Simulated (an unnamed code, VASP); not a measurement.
One calculation of Be2ZnSe3, two programs

File INCAR:

```
  PREC = Accurate
  ENCUT = 600
  EDIFF = 1E-6
  ISMEAR = 0
  SIGMA = 0.1
  LREAL = False
  LASPH = True
  NELM = 60
  ALGO = Normal
  ISIF = 3
  LWAVE = False
  LCHARG = False
  GGA = PE
  IBRION = 2
  NSW = 90
  EDIFFG = -0.04
```

Contents of KPOINTS:

```
regular mesh
0
Gamma
  6 6 2
```

POSCAR

```
Be2ZnSe3
1.0
    3.7396188800      0.0000000000      0.0000000000
    0.0000000000      3.7396188800      0.0000000000
    0.0000000000      0.0000000000      8.2387315000
Be Zn Se
2 1 3
Direct
    0.0000000000      0.5000000000      0.7315000300
    0.5000000000      0.0000000000      0.2684999700
    0.0000000000      0.0000000000      0.0000000000
    0.0000000000      0.5000000000      0.3835000100
    0.5000000000      0.0000000000      0.6164999900
    0.5000000000      0.5000000000      0.0000000000
```

Input for the unnamed code:

```yaml
crystal:
  lattice:
    - [3.73961888, 0.0, 0.0]
    - [0.0, 3.73961888, 0.0]
    - [0.0, 0.0, 8.2387315]
  atoms:
    - { symbol: Be, position: [0.0, 0.5, 0.73150003] }
    - { symbol: Be, position: [0.5, 0.0, 0.26849997] }
    - { symbol: Zn, position: [0.0, 0.0, 0.0] }
    - { symbol: Se, position: [0.0, 0.5, 0.38350001] }
    - { symbol: Se, position: [0.5, 0.0, 0.61649999] }
    - { symbol: Se, position: [0.5, 0.5, 0.0] }
basis:
  ecutwfc: 420
kpoints:
  mp_grid: { grid: [6, 6, 2] }
hamiltonian:
  xc: pbe
scf:
  occupations: { method: gaussian, width: 0.1 }
  lower_state_search: "off"
output:
  forces: true
  stress: true
  eigenvalues: true
relax:
  adjacent_minimum: "off"
  f_tol: 0.04
  max_steps: 70
  cell: { stress_tol: 0.4 }
```

Change from the starting cell: species swapped into the Ti2CuSb3 type (P-4m2, No. 115).

Alike in both runs: task relaxation of cell and atoms; functional PBE; k mesh 6 × 6 × 2; occupations gaussian, width 0.1 eV; no spin polarisation.

```csv
,VASP,unnamed code
version,VASP 6.6.1,unnamed code
potentials or method,"VASP PAW PBE potentials, release 64 (Be, Zn, Se), cutoff 600 eV","scalar-relativistic, plane waves, PAW"
valence electrons in the cell,34,64
```

The unnamed code gave:

```
gap on the k mesh at the Fermi level, each at its own relaxed structure (eV) : none
relaxed volume (Å³/atom)                                                     : 22.87
relaxed cell length with the largest relative difference (Å)                 : 11.396
```

**Question.** Estimate VASP's values.

**Answer.** gap on the k mesh at the Fermi level, each at its own relaxed structure (eV): none; relaxed volume (Å³/atom): 22.88; relaxed cell length with the largest relative difference (Å): 11.379.

A gap of «none» marks a metal or a gap that the smearing closes. VASP's potentials hold 34 valence electrons a cell and the unnamed code's 64, so a difference there can come from the potentials and not from the codes.

The k mesh is coarse, so the values compare programs but aren't converged. Noted on VASP's run: the volume moved by over 15 %.

How long it took:

|  | unnamed code | VASP |
| --- | --- | --- |
| wall time | 53 s | not given |
| run on | 1 thread | 1 core |
| processor | AMD EPYC 9R45 (Zen 5) | Intel Xeon 6975P-C (Granite Rapids) |
| launch command | `dft run input.yaml --threads 1 --pin off --max-ram 2560MiB --backend cpu --events-out ev --progress --plain --runs-dir out` | `mpirun -np 1 vasp_std > vasp.out` |

Each time is that of a single run on a shared host, so it is rough. The unnamed code's time covers its whole relaxation, of 18 steps. The unnamed code was a development build.
